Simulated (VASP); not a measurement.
SnB26As27 (a cell with a defect): relaxation of the atoms with PBE

SnB26As27 (a cell with a defect):

```
CELL_PARAMETERS angstrom
0.00000 7.16550 7.16550
7.16550 0.00000 7.16550
7.16550 7.16550 0.00000
ATOMIC_POSITIONS crystal
Sn 0.00000 0.00000 0.00000
B 0.00000 0.00000 0.33333
B 0.00000 0.00000 0.66667
B 0.00000 0.33333 0.00000
B 0.00000 0.33333 0.33333
B 0.00000 0.33333 0.66667
B 0.00000 0.66667 0.00000
B 0.00000 0.66667 0.33333
B 0.00000 0.66667 0.66667
B 0.33333 0.00000 0.00000
B 0.33333 0.00000 0.33333
B 0.33333 0.00000 0.66667
B 0.33333 0.33333 0.00000
B 0.33333 0.33333 0.33333
B 0.33333 0.33333 0.66667
B 0.33333 0.66667 0.00000
B 0.33333 0.66667 0.33333
B 0.33333 0.66667 0.66667
B 0.66667 0.00000 0.00000
B 0.66667 0.00000 0.33333
B 0.66667 0.00000 0.66667
B 0.66667 0.33333 0.00000
B 0.66667 0.33333 0.33333
B 0.66667 0.33333 0.66667
B 0.66667 0.66667 0.00000
B 0.66667 0.66667 0.33333
B 0.66667 0.66667 0.66667
As 0.08333 0.08333 0.08333
As 0.08333 0.08333 0.41667
As 0.08333 0.08333 0.75000
As 0.08333 0.41667 0.08333
As 0.08333 0.41667 0.41667
As 0.08333 0.41667 0.75000
As 0.08333 0.75000 0.08333
As 0.08333 0.75000 0.41667
As 0.08333 0.75000 0.75000
As 0.41667 0.08333 0.08333
As 0.41667 0.08333 0.41667
As 0.41667 0.08333 0.75000
As 0.41667 0.41667 0.08333
As 0.41667 0.41667 0.41667
As 0.41667 0.41667 0.75000
As 0.41667 0.75000 0.08333
As 0.41667 0.75000 0.41667
As 0.41667 0.75000 0.75000
As 0.75000 0.08333 0.08333
As 0.75000 0.08333 0.41667
As 0.75000 0.08333 0.75000
As 0.75000 0.41667 0.08333
As 0.75000 0.41667 0.41667
As 0.75000 0.41667 0.75000
As 0.75000 0.75000 0.08333
As 0.75000 0.75000 0.41667
As 0.75000 0.75000 0.75000
```

| Quantity | Value |
| --- | --- |
| Program | VASP 6.6.1 |
| Task | relaxation of the atoms |
| Functional | PBE |
| Potentials or basis | VASP PAW PBE potentials, release 64 (Sn_d, B, As) |
| Cutoff | 520 eV |
| k mesh | 2 × 2 × 2 |
| Occupations | fermi-dirac, width 0.01 eV |
| Spin | no spin polarisation |
| Dipole correction | no |
| Charge | 1 |
| Further INCAR settings | LREAL = Auto; ALGO = Normal; EDIFF = 1e-06; IBRION = 2; EDIFFG = -0.03; NSW = 60; NELECT = 226.0 |

```json
{
 "Energy gained by relaxing": "140.1 meV/atom",
 "Ionic steps": "9",
 "Largest force after relaxing": "0.012 eV/Å"
}
```

Forces in eV/Å, atoms in the order of the input:
```
Sn   0.000  0.000  0.000
B    0.000  0.000  0.007
B    0.000  0.000  0.007
B    0.000  0.007  0.000
B    0.007 -0.007 -0.007
B   -0.007  0.000  0.000
B    0.000  0.007  0.000
B   -0.007  0.000  0.000
B    0.000  0.000  0.000
B    0.007  0.000  0.000
B   -0.007  0.007 -0.007
B    0.000 -0.007  0.000
B   -0.007 -0.007  0.007
B    0.007  0.007  0.007
B    0.000  0.000  0.011
B    0.000  0.000 -0.007
B    0.000  0.011  0.000
B   -0.011  0.000  0.000
B    0.007  0.000  0.000
B    0.000 -0.007  0.000
B    0.000  0.000  0.000
B    0.000  0.000 -0.007
B    0.011  0.000  0.000
B    0.000 -0.011  0.000
B    0.000  0.000  0.000
B    0.000  0.000 -0.011
B    0.000  0.000  0.000
As   0.002  0.002  0.002
As   0.000  0.000  0.003
As  -0.002 -0.002  0.002
As   0.000  0.003  0.000
As  -0.003  0.000  0.000
As   0.005 -0.005 -0.004
As  -0.002  0.002 -0.002
As   0.005 -0.004 -0.005
As   0.004 -0.005 -0.005
As   0.003  0.000  0.000
As   0.000 -0.003  0.000
As  -0.005  0.005 -0.004
As   0.000  0.000 -0.003
As  -0.004 -0.004 -0.004
As   0.004  0.004 -0.004
As  -0.005 -0.004  0.005
As   0.004 -0.004  0.004
As   0.004  0.005  0.005
As   0.002 -0.002 -0.002
As  -0.004  0.005 -0.005
As  -0.005  0.004 -0.005
As  -0.004 -0.005  0.005
As  -0.004  0.004  0.004
As   0.005  0.004  0.005
As  -0.005 -0.005  0.004
As   0.005  0.005  0.004
As   0.000  0.000  0.000
```

The path:
| step | energy change (eV) | largest force (eV/Å) | pressure (GPa) |
| --- | --- | --- | --- |
| 1 | 0.0000 | 13.1980 | 9.62 |
| 2 | -4.0203 | 4.0908 | 6.15 |
| 3 | -7.2330 | 1.0213 | 6.15 |
| 4 | -7.2328 | 1.0329 | 6.13 |
| 5 | -7.5420 | 0.2088 | 6.05 |
| 6 | -7.5429 | 0.1776 | 6.05 |
| 7 | -7.5617 | 0.0490 | 6.04 |
| 8 | -7.5626 | 0.0336 | 6.04 |
| 9 | -7.5630 | 0.0116 | 6.04 |

Final structure:
```cif
data_structure
_symmetry_space_group_name_H-M 'P 1'
_symmetry_Int_Tables_number 1
_cell_length_a 10.1335
_cell_length_b 10.1335
_cell_length_c 10.1335
_cell_angle_alpha 60.000
_cell_angle_beta 60.000
_cell_angle_gamma 60.000
_cell_volume 735.82
loop_
_atom_site_label
_atom_site_type_symbol
_atom_site_fract_x
_atom_site_fract_y
_atom_site_fract_z
_atom_site_occupancy
Sn1 Sn 0.00000 0.00000 0.00000 1
B1 B 0.99913 0.99913 0.33957 1
B2 B 0.99913 0.99913 0.66217 1
B3 B 0.99913 0.33957 0.99913 1
B4 B 0.99929 0.33357 0.33357 1
B5 B 0.99913 0.33957 0.66217 1
B6 B 0.99913 0.66217 0.99913 1
B7 B 0.99913 0.66217 0.33957 1
B8 B 0.99973 0.66676 0.66676 1
B9 B 0.33957 0.99913 0.99913 1
B10 B 0.33357 0.99929 0.33357 1
B11 B 0.33957 0.99913 0.66217 1
B12 B 0.33357 0.33357 0.99929 1
B13 B 0.33357 0.33357 0.33357 1
B14 B 0.33366 0.33366 0.66634 1
B15 B 0.33957 0.66217 0.99913 1
B16 B 0.33366 0.66634 0.33366 1
B17 B 0.33366 0.66634 0.66634 1
B18 B 0.66217 0.99913 0.99913 1
B19 B 0.66217 0.99913 0.33957 1
B20 B 0.66676 0.99973 0.66676 1
B21 B 0.66217 0.33957 0.99913 1
B22 B 0.66634 0.33366 0.33366 1
B23 B 0.66634 0.33366 0.66634 1
B24 B 0.66676 0.66676 0.99973 1
B25 B 0.66634 0.66634 0.33366 1
B26 B 0.66676 0.66676 0.66676 1
As1 As 0.09690 0.09690 0.09690 1
As2 As 0.08271 0.08271 0.41729 1
As3 As 0.09690 0.09690 0.70930 1
As4 As 0.08271 0.41729 0.08271 1
As5 As 0.08271 0.41729 0.41729 1
As6 As 0.08432 0.41676 0.74946 1
As7 As 0.09690 0.70930 0.09690 1
As8 As 0.08432 0.74946 0.41676 1
As9 As 0.08432 0.74946 0.74946 1
As10 As 0.41729 0.08271 0.08271 1
As11 As 0.41729 0.08271 0.41729 1
As12 As 0.41676 0.08432 0.74946 1
As13 As 0.41729 0.41729 0.08271 1
As14 As 0.41677 0.41677 0.41677 1
As15 As 0.41677 0.41677 0.74969 1
As16 As 0.41676 0.74946 0.08432 1
As17 As 0.41677 0.74969 0.41677 1
As18 As 0.41676 0.74946 0.74946 1
As19 As 0.70930 0.09690 0.09690 1
As20 As 0.74946 0.08432 0.41676 1
As21 As 0.74946 0.08432 0.74946 1
As22 As 0.74946 0.41676 0.08432 1
As23 As 0.74969 0.41677 0.41677 1
As24 As 0.74946 0.41676 0.74946 1
As25 As 0.74946 0.74946 0.08432 1
As26 As 0.74946 0.74946 0.41676 1
As27 As 0.75000 0.75000 0.75000 1
```

Levels at points of the mesh, in eV from the Fermi level:
| k point | band 110 | band 111 | band 112 | band 113 | band 114 | band 115 | band 116 | band 117 |
| --- | --- | --- | --- | --- | --- | --- | --- | --- |
| (0.00, 0.00, 0.00) | -1.49 | -0.32 | -0.32 | -0.32 | 0.76 | 0.84 | 0.84 | 0.84 |
| (0.50, 0.00, 0.00) | -1.10 | -1.10 | -0.89 | -0.89 | 1.11 | 1.33 | 1.33 | 1.42 |
| (0.50, 0.50, 0.00) | -1.47 | -1.21 | -1.12 | -1.12 | 0.91 | 0.96 | 1.80 | 1.87 |

Wall time 12 min on 1 × NVIDIA H100 80GB with 1 thread of Intel(R) Xeon(R) Platinum 8481C CPU @ 2.70GHz (Sapphire Rapids) (shared host), peak memory 1.8 GiB.

Caveat: the cell carries a net charge on a neutralising background, which shifts energy and pressure; the cell is charged against a uniform background, so pressure and absolute levels hang on convention; spin-orbit coupling is left out, which moves the levels of the heavy elements.
